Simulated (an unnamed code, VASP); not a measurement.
# Two plane-wave programs on MoH4

Contents of INCAR:

```
SYSTEM = MoH4
PREC = Accurate
ENCUT = 600
EDIFF = 1E-7
ISMEAR = 0
SIGMA = 0.1
LREAL = .FALSE.
LASPH = .TRUE.
NELM = 60
ALGO = Normal
ISIF = 3
LWAVE = .FALSE.
LCHARG = .FALSE.
GGA = PE
IBRION = 2
NSW = 90
EDIFFG = -0.04
```

KPOINTS

```
Automatic mesh
0
G
  4 4 4
  0 0 0
```

The input POSCAR:

```
MoH4
1.0
    3.8310019600      0.0000000000      0.0000000000
    0.0000000000      3.8310019600      0.0000000000
    0.0000000000      0.0000000000      5.4178549300
H Mo
4 1
Direct
    0.5000000000      0.0000000000      0.2500000000
    0.0000000000      0.5000000000      0.7500000000
    0.5000000000      0.0000000000      0.7500000000
    0.0000000000      0.5000000000      0.2500000000
    0.0000000000      0.0000000000      0.0000000000
```

Input for the unnamed code:

```yaml
crystal:
  lattice:
    - [3.83100196, 0.0, 0.0]
    - [0.0, 3.83100196, 0.0]
    - [0.0, 0.0, 5.41785493]
  atoms:
    - { symbol: H, position: [0.5, 0.0, 0.25] }
    - { symbol: H, position: [0.0, 0.5, 0.75] }
    - { symbol: H, position: [0.5, 0.0, 0.75] }
    - { symbol: H, position: [0.0, 0.5, 0.25] }
    - { symbol: Mo, position: [0.0, 0.0, 0.0] }
basis:
  ecutwfc: 420
kpoints:
  mp_grid: { grid: [4, 4, 4] }
hamiltonian:
  xc: pbe
scf:
  occupations: { method: gaussian, width: 0.1 }
  lower_state_search: "off"
output:
  forces: true
  stress: true
  eigenvalues: true
relax:
  adjacent_minimum: "off"
  f_tol: 0.04
  max_steps: 70
  cell: { stress_tol: 0.4 }
```

Change from the starting cell: ordered vacancies on the cation sites of fluorite (P4/mmm, No. 123).

Alike in both runs: task relaxation of cell and atoms; functional PBE; k mesh 4 × 4 × 4; occupations gaussian, width 0.1 eV; no spin polarisation.

|  | VASP | unnamed code |
| --- | --- | --- |
| version | VASP 6.6.1 | unnamed code |
| potentials or method | VASP PAW PBE potentials, release 64 (H, Mo_sv), cutoff 600 eV | scalar-relativistic, plane waves, PAW |
| valence electrons in the cell | 18 | 18 |

```csv
,VASP,unnamed code,unnamed code less VASP
"gap on the k mesh at the Fermi level, each at its own relaxed structure (eV)",none,none,-
relaxed volume (Å³/atom),8.13,9.15,+1.016
relaxed cell length with the largest relative difference (Å),5.206,5.864,+0.6575
```

A gap of «none» marks a metal or a gap that the smearing closes. One of these differences is far larger than is usual between the two programs; its cause wasn't traced.

The k mesh is coarse, so the values compare programs but aren't converged. Noted on VASP's run: the volume moved by over 15 %.

Cost of the runs:

- unnamed code: 12 s of wall time on 1 thread of an Intel Xeon Platinum 8488C (Sapphire Rapids), started by `dft run input.yaml --threads 1 --pin off --max-ram 2048MiB --backend cpu --events-out ev --progress --plain --runs-dir out`.

Each run was timed once on a shared host, so it is rough. The unnamed code's time covers its whole relaxation, of 13 steps. The unnamed code was a development build. These times show the scale of the cost.
